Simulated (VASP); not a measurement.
MgO: single point with PBE

MgO, a slab with vacuum:

```
Mg O
1.0
     3.43400    0.00000    0.00000
    -1.71700    2.97393    0.00000
     0.00000    0.00000   28.00000
Mg O
1 1
Direct
  0.33333 0.66667 0.51786
  0.66667 0.33333 0.48214
```

```yaml
Program: VASP 6.6.1
Task: single point
Functional: PBE
Potentials_or_basis: VASP PAW PBE potentials, release 64 (Mg, O)
Cutoff: 520 eV
k_mesh: 9 × 9 × 1
Occupations: gaussian, width 0.02 eV
Spin: no spin polarisation
Dipole_correction: yes
Further_INCAR_settings: ALGO = Normal; EDIFF = 1e-06; NBANDS = 11; NELMDL = -8
```

* Largest force: 4.422 eV/Å
* Band gap on the k mesh: 0.34 eV

Forces in eV/Å, atoms in the order of the input:
```
Mg   0.000  0.000 -4.422
O    0.000  0.000  4.422
```

Levels at points of the mesh, in eV from the valence-band top:
```tsv
k point	band 1	band 2	band 3	band 4	band 5	band 6	band 7	band 8	band 9
(0.00, 0.00, 0.00)	-15.28	-2.51	0.00	0.00	0.34	2.63	3.22	4.22	5.38
```

It took 71 s on 1 thread of Intel Xeon 8481C, on a shared host, peak memory 0.4 GiB.

Caveat: semilocal functionals underestimate gaps, and a narrow one can read as zero.
